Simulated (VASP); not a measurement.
Input of a VASP 6.6.1 run:

Contents of INCAR:

```
PREC = Accurate
ENCUT = 500
EDIFF = 1E-6
ISMEAR = 0
SIGMA = 0.1
LREAL = F
LASPH = T
NELM = 120
ALGO = Normal
ISIF = 2
LWAVE = F
LCHARG = F
GGA = PE
NBANDS = 20
GGA_COMPAT = F
```

File KPOINTS:

```
Automatic mesh
0
Gamma
  4 4 4
```

POSCAR

```
Te
1.0
    5.5900965952      0.0000000000      0.0000000000
    0.0000000000      5.5900965952      0.0000000000
    0.0000000000      0.0000000000      3.8839044041
Te
4
Direct
    0.0000000000      0.0000000000      0.0000000000
    0.5000000000      0.5000000000      0.0000000000
    0.0000000000      0.5000000000      0.6245202790
    0.5000000000      0.0000000000      0.3754797210
```

Potentials or basis: VASP PAW PBE potentials, release 64 (Te).

Run with:

```sh
$ cat potpaw_PBE.64/Te/POTCAR > POTCAR
$ mpirun -np 1 vasp_std > vasp.out
```

(1) Predict the largest force.

(2) What does it give for the band gap on the k mesh?

## Answers

(1) 0.015 eV/Å.

(2) zero (bands 12 and 13 overlap by 2.25 eV).

Caveat: the k points lie up to 0.40 Å⁻¹ apart, too coarse for converged energies and pressures of a metal; spin-orbit coupling is left out, which moves the levels of the heavy elements.

Run time: the PBE single point behind this (4 atoms in its input) took 52 s on one MPI rank of Intel Xeon 8481C. The host was shared with other jobs.
